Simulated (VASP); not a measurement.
# MnV (P1) in VASP: single point with LDA

Aim: the single point of MnV with LDA.

Everything below comes from runs of VASP 6.6.1. Logs are shortened: lines on timing, memory, paths and dates and some standing lists are left out, and cuts for length are marked.

### Step 1. The cell of the first run

The typed cell holds 4 atoms: a = 5.800 Å, b = 2.900 Å, c = 2.900 Å, α = 90.00°, β = 90.00°, γ = 90.00°.

### Step 2. Single point, LDA, collinear spin, ferromagnetic start

Contents of INCAR:

```
SYSTEM = MnV
ALGO     = Normal         ! electronic algorithm
EDIFF    = 1E-6           ! SCF threshold, eV
ENCUT    = 520            ! plane-wave cutoff, eV
GGA      = CA             ! functional
ISIF     = 2              ! what is computed and relaxed
ISMEAR   = -1             ! smearing method
ISPIN    = 2              ! spin polarisation
LASPH    = .True.         ! aspherical terms in the spheres
LCHARG   = .False.        ! write CHGCAR
LMAXMIX  = 4              ! l up to which the mixer works
LORBIT   = 11             ! projections on sites
LREAL    = .False.        ! projectors in reciprocal space
LWAVE    = .False.        ! write WAVECAR
MAGMOM   = 4 4 1.5 1.5    ! initial moments
NBANDS   = 38             ! bands
NELM     = 150            ! most SCF steps
PREC     = Accurate       ! precision mode
SIGMA    = 0.08           ! smearing width, eV
```

Contents of KPOINTS:

```
k-points
0
Gamma
  4 7 7
  0 0 0
```

Contents of POSCAR:

```
MnV
1.0
    5.8000000000      0.0000000000      0.0000000000
    0.0000000000      2.9000000000      0.0000000000
    0.0000000000      0.0000000000      2.9000000000
Mn V
2 2
Direct
   -0.0030270690      0.0053162069     -0.0216455172
    0.4960868966      0.0136351724     -0.0021762069
    0.2520293103      0.5297948276      0.5335241379
    0.7554555172      0.4497672414      0.4921668966
```

Potentials or basis: VASP PAW LDA potentials, release 64 (Mn_pv, V_sv).

Launch:

```console
$ cat potpaw_LDA.64/Mn_pv/POTCAR potpaw_LDA.64/V_sv/POTCAR > POTCAR
$ mpirun -np 1 vasp_std > vasp.out
```

OUTCAR:

```text
SYSTEM = MnV
   EDIFF = 1E-6
   ENCUT = 520
   GGA = CA
   ISIF = 2
   ISMEAR = -1
   ISPIN = 2
   LASPH = .True.
   LORBIT = 11
   LREAL = .False.
   NELM = 150
   PREC = Accurate

 ion  position               nearest neighbor table
   1  0.997  0.005  0.978-   4 2.37   3 2.40   4 2.42   3 2.48   4 2.56   3 2.58   4 2.60   3 2.66
                             2 2.90   2 2.91
   2  0.496  0.014  0.998-   3 2.41   4 2.43   4 2.45   3 2.46   3 2.53   3 2.58   4 2.64   4 2.66
                             1 2.90   1 2.91
   3  0.252  0.530  0.534-   1 2.40   2 2.41   2 2.46   1 2.48   2 2.53   2 2.58   1 2.58   1 2.66
                             4 2.89
   4  0.755  0.450  0.492-   1 2.37   1 2.42   2 2.43   2 2.45   1 2.56   1 2.60   2 2.64   2 2.66
                             3 2.89

  LATTYP: Found a simple tetragonal cell.
 ALAT       =     2.9000000000
 C/A-ratio  =     2.0000000000

  Lattice vectors:

 A1 = (   0.0000000000,   2.9000000000,   0.0000000000)
 A2 = (   0.0000000000,   0.0000000000,   2.9000000000)
 A3 = (   5.8000000000,   0.0000000000,   0.0000000000)

Analysis of symmetry for initial positions (statically):
=====================================================================
 Subroutine PRICEL returns:
 Original cell was already a primitive cell.

 Routine SETGRP: Setting up the symmetry group for a
 simple tetragonal supercell.

 Subroutine GETGRP returns: Found  1 space group operations
 (whereof  1 operations were pure point group operations)
 out of a pool of 16 trial point group operations.

The static configuration has the point symmetry C_1 .

Analysis of symmetry for dynamics (positions and initial velocities):
=====================================================================
 Subroutine PRICEL returns:
 Original cell was already a primitive cell.

 Routine SETGRP: Setting up the symmetry group for a
 simple tetragonal supercell.

 Subroutine GETGRP returns: Found  1 space group operations
 (whereof  1 operations were pure point group operations)
 out of a pool of 16 trial point group operations.

The dynamic configuration has the point symmetry C_1 .

Analysis of structural, dynamic, and magnetic symmetry:
=====================================================================
 Subroutine PRICEL returns:
 Original cell was already a primitive cell.

 Routine SETGRP: Setting up the symmetry group for a
 simple tetragonal supercell.

 Subroutine GETGRP returns: Found  1 space group operations
 (whereof  1 operations were pure point group operations)
 out of a pool of 16 trial point group operations.

The overall configuration has the point symmetry C_1 .

 Subroutine INISYM returns: Found  1 space group operations
 (whereof  1 operations are pure point group operations),
 and found     1 'primitive' translations

----------------------------------------------------------------------------------------

                                     Primitive cell

  volume of cell :      48.7780

  direct lattice vectors                    reciprocal lattice vectors
     5.800000000  0.000000000  0.000000000     0.172413793  0.000000000  0.000000000
     0.000000000  2.900000000  0.000000000     0.000000000  0.344827586  0.000000000
     0.000000000  0.000000000  2.900000000     0.000000000  0.000000000  0.344827586

  length of vectors
     5.800000000  2.900000000  2.900000000     0.172413793  0.344827586  0.344827586

  position of ions in fractional coordinates (direct lattice)
     0.996972931  0.005316207  0.978354483
     0.496086897  0.013635172  0.997823793
     0.252029310  0.529794828  0.533524138
     0.755455517  0.449767241  0.492166897

  ion indices of the primitive-cell ions
   primitive index   ion index
                 1           1
                 2           2
                 3           3
                 4           4

----------------------------------------------------------------------------------------

 KPOINTS: k-points

Automatic generation of k-mesh.
 Grid dimensions read from file:
 generate k-points for:    4    7    7

 Generating k-lattice:

  Cartesian coordinates                     Fractional coordinates (reciprocal lattice)
     0.043103448  0.000000000  0.000000000     0.250000000  0.000000000  0.000000000
     0.000000000  0.049261084  0.000000000     0.000000000  0.142857143  0.000000000
     0.000000000  0.000000000  0.049261084     0.000000000  0.000000000  0.142857143

  Length of vectors
     0.043103448  0.049261084  0.049261084

  Shift w.r.t. Gamma in fractional coordinates (k-lattice)
     0.000000000  0.000000000  0.000000000

 Subroutine IBZKPT returns following result:
 ===========================================

 Found     99 irreducible k-points:

 Following reciprocal coordinates:
            Coordinates               Weight
  0.000000  0.000000  0.000000      1.000000
  0.250000  0.000000  0.000000      2.000000
  0.500000  0.000000  0.000000      1.000000
  0.000000  0.142857  0.000000      2.000000
  0.000000  0.000000  0.142857      2.000000
  0.250000  0.142857  0.000000      2.000000
[... 16 lines left out ...]
  0.250000  0.000000  0.428571      2.000000
  0.250000 -0.428571  0.000000      2.000000
 [... further k-points ...]
   k-points           NKPTS =     99   k-points in BZ     NKDIM =     99   number of bands    NBANDS=     38
   number of dos      NEDOS =    301   number of ions     NIONS =      4
   total plane-waves  NPLWV =  27648
   dimension x,y,z NGX =    48 NGY =   24 NGZ =   24
   dimension x,y,z NGXF=    96 NGYF=   48 NGZF=   48
   ions per type =               2   2
   NGX,Y,Z   is equivalent  to a cutoff of  13.76, 13.76, 13.76 a.u.
   NGXF,Y,Z  is equivalent  to a cutoff of  27.52, 27.52, 27.52 a.u.
 SYSTEM =  MnV
   PREC   = accura    normal or accurate (medium, high low for compatibility)
   ISTART =      0    job   : 0-new  1-cont  2-samecut
   ICHARG =      2    charge: 1-file 2-atom 10-const
   ISPIN  =      2    spin polarized calculation?
   LNONCOLLINEAR =      F non collinear calculations
   LSORBIT =      F    spin-orbit coupling
   LASPH  =      T    aspherical Exc in radial PAW
   ENCUT  =  520.0 eV  38.22 Ry    6.18 a.u.  10.78  5.39  5.39*2*pi/ulx,y,z
   NELM   =    150;   NELMIN=  2; NELMDL= -5     # of ELM steps
   EDIFF  = 0.1E-05   stopping-criterion for ELM
   LREAL  =      F    real-space projection
   EDIFFG = 0.1E-04   stopping-criterion for IOM
   NSW    =      0    number of steps for IOM
   IBRION =     -1    ionic relax: 0-MD 1-quasi-New 2-CG
   NFREE  =      0    steps in history (QN), initial steepest desc. (CG)
   ISIF   =      2    stress and relaxation
   ISYM   =      2    0-nonsym 1-usesym 2-fastsym
   POTIM  = 0.5000    time-step for ionic-motion
   TEBEG  =    0.0;   TEEND  =   0.0 temperature during run
   PSTRESS=    0.0 pullay stress
   NELECT =      52.0000    total number of electrons
   NUPDOWN=      -1.0000    fix difference up-down
   EMIN   =  10.00;   EMAX   =-10.00  energy-range for DOS
   EFERMI =   0.00;   METHOD = LEGACY
   ISMEAR =    -1;   SIGMA  =   0.08  broadening in eV -4-tet -1-fermi 0-gaus
   EFERMI_NEDOS =   21; number of points for ismear=-14 and -15
   IALGO  =     38    algorithm
   IMIX   =      4    mixing-type and parameters
     AMIX     =   0.40;   BMIX     =  1.00
     AMIX_MAG =   1.60;   BMIX_MAG =  1.00
  volume/ion in A,a.u.               =      12.19        82.29
  Fermi-wavevector in a.u.,A,eV,Ry     =   1.672379  3.160337 38.053459  2.796850
  Thomas-Fermi vector in A             =   2.757536
   LORBIT       =     11    0 simple, 1 ext, 2 COOP (PROOUT), +10 PAW based schemes
   GGA     = CA    functional components
   LHFCALC =     F    Hartree Fock is set to
   AEXX    =    0.0000 exact exchange contribution
   IVDW    =     0    specifies the selected vdW correction
   LEPSILON=     F    determine dielectric tensor
   LRPA    =     F    only Hartree local field effects (RPA)
 spin polarized calculation
  energy-cutoff  :      520.00
  volume of cell :       48.78
 maximum number of plane-waves:      1342
 NGX is ok and might be reduce to    48
   NGX = 21   NGY = 11   NGZ = 11

 number of electron      52.0000001 magnetization      -0.0001125

 number of electron      52.0000001 magnetization       0.0000385

 Free energy of the ion-electron system (eV)
  ---------------------------------------------------
  ext. energy  EPLUGINS =         0.00000000
  ---------------------------------------------------
  free energy    TOTEN  =       -40.99906742 eV

  energy without entropy =      -40.95633380  energy(sigma->0) =      -40.97770061

 E-fermi :  10.0088     XC(G=0): -13.7040

 val. band max:        9.9622124364   @ k =   0.0000   0.1429   0.0000
 cond. band min:      10.0166118835   @ k =   0.2500   0.0000  -0.4286
 fundamental gap:      0.0543994471
 Fermi energy:        10.0087956612

 spin component 1

 k-point     1 :       0.0000    0.0000    0.0000
  band No.  band energies     occupation
      1     -53.5562      1.00000
      2     -53.5349      1.00000
      3     -37.5532      1.00000
      4     -37.4874      1.00000
      5     -37.4636      1.00000
      6     -37.4462      1.00000
[... 30 lines left out ...]
     37      13.2248      0.00000
     38      20.2132      0.00000

 k-point     2 :       0.2500    0.0000    0.0000
  band No.  band energies     occupation
      1     -53.5532      1.00000
      2     -53.5379      1.00000
      3     -37.5433      1.00000
      4     -37.4949      1.00000
      5     -37.4629      1.00000
      6     -37.4450      1.00000
[... 30 lines left out ...]
     37      14.0948      0.00000
     38      18.7812      0.00000
[... 859 lines left out ...]
     37      13.4400      0.00000
     38      13.7197      0.00000

 k-point    24 :       0.2500   -0.4286    0.0000
  band No.  band energies     occupation
      1     -53.5314      1.00000
      2     -53.5129      1.00000
      3     -37.5676      1.00000
      4     -37.5390      1.00000
      5     -37.5063      1.00000
      6     -37.4622      1.00000
[... 30 lines left out ...]
     37      13.4872      0.00000
     38      13.7384      0.00000

 [... further k-points ...]

 spin component 2

 k-point     1 :       0.0000    0.0000    0.0000
  band No.  band energies     occupation
      1     -53.5566      1.00000
      2     -53.5353      1.00000
      3     -37.5527      1.00000
      4     -37.4870      1.00000
      5     -37.4631      1.00000
      6     -37.4457      1.00000
[... 30 lines left out ...]
     37      13.2245      0.00000
     38      20.2132      0.00000

 k-point     2 :       0.2500    0.0000    0.0000
  band No.  band energies     occupation
      1     -53.5536      1.00000
      2     -53.5383      1.00000
      3     -37.5429      1.00000
      4     -37.4944      1.00000
      5     -37.4625      1.00000
      6     -37.4445      1.00000
[... 30 lines left out ...]
     37      14.0946      0.00000
     38      18.7812      0.00000
[... 859 lines left out ...]
     37      13.4398      0.00000
     38      13.7195      0.00000

 k-point    24 :       0.2500   -0.4286    0.0000
  band No.  band energies     occupation
      1     -53.5318      1.00000
      2     -53.5133      1.00000
      3     -37.5671      1.00000
      4     -37.5385      1.00000
      5     -37.5058      1.00000
      6     -37.4618      1.00000
[... 30 lines left out ...]
     37      13.4870      0.00000
     38      13.7382      0.00000

 [... further k-points ...]

------------------------ aborting loop because EDIFF is reached ----------------------------------------

  FORCE on cell =-STRESS in cart. coord.  units (eV):
  Direction    XX          YY          ZZ          XY          YZ          ZX
  --------------------------------------------------------------------------------------
  -------------------------------------------------------------------------------------
  Total       -6.0293041     -6.0900736     -5.8948640     -0.0393449      0.0912587      0.0246740
  in kB     -198.0403935   -200.0364467   -193.6245335     -1.2923351      2.9975104      0.8104484
  external PRESSURE =    -197.2337913 kB  Pullay stress =       0.0000000 kB

 VOLUME and BASIS-vectors are now :
 -----------------------------------------------------------------------------
  energy-cutoff  :      520.00
  volume of cell :       48.78
      direct lattice vectors                 reciprocal lattice vectors
     5.800000000  0.000000000  0.000000000     0.172413793  0.000000000  0.000000000
     0.000000000  2.900000000  0.000000000     0.000000000  0.344827586  0.000000000
     0.000000000  0.000000000  2.900000000     0.000000000  0.000000000  0.344827586

 POSITION                                       TOTAL-FORCE (eV/Angst)
 -----------------------------------------------------------------------------------
      5.78244      0.01542      2.83723         0.162750     -0.152380      0.530779
      2.87730      0.03954      2.89369         0.169779     -0.309614      0.092578
      1.46177      1.53641      1.54722         0.057767     -0.238030     -0.550293
      4.38164      1.30433      1.42728        -0.390297      0.700024     -0.073064
 -----------------------------------------------------------------------------------
    total drift:                               -0.000550     -0.000147     -0.000750

  FREE ENERGIE OF THE ION-ELECTRON SYSTEM (eV)
  ---------------------------------------------------
  free  energy   TOTEN  =       -40.9990674153 eV

  energy  without entropy=      -40.9563337955  energy(sigma->0) =      -40.97770061

 total charge

# of ion       s       p       d       tot
------------------------------------------
    1        0.410   6.350   5.204  11.964
    2        0.405   6.345   5.190  11.940
    3        2.348   6.270   3.047  11.666
    4        2.348   6.270   3.050  11.669
--------------------------------------------------
tot          5.512  25.235  16.491  47.238

 magnetization (x)

# of ion       s       p       d       tot
------------------------------------------
    1        0.000  -0.000   0.000   0.000
    2        0.000  -0.000   0.000   0.000
    3       -0.000  -0.000  -0.000  -0.000
    4       -0.000  -0.000  -0.000  -0.000
--------------------------------------------------
tot          0.000  -0.000   0.000   0.000
```

Wall time 5.8 min (1 thread of Intel Xeon Platinum 8488C (Sapphire Rapids), shared host); peak memory 0.35 GiB.

Results:

| Quantity | Value |
| --- | --- |
| Free energy | -40.9991 eV |
| Pressure | -19.7 GPa |
| Largest force | 0.805 eV/Å |
| Band gap on the k mesh | zero (filled and empty bands overlap) |
| Net moment | 0.00 μB per cell |
| Valence electrons inside the program's atomic spheres | Mn 11.96, 11.94; V 11.67 |

Forces on the atoms (eV/Å):
```
Mn   0.163 -0.152  0.531
Mn   0.170 -0.310  0.093
V    0.058 -0.238 -0.550
V   -0.390  0.700 -0.073
```

Stress tensor (GPa, compression positive):
```
-19.80  -0.13   0.08
 -0.13 -20.00   0.30
  0.08   0.30 -19.36
```

Caveat: the cell stands under tension; the moments typed at the start vanished in this run.

The gap in the log of VASP goes by the Fermi energy; the results here count the filled bands.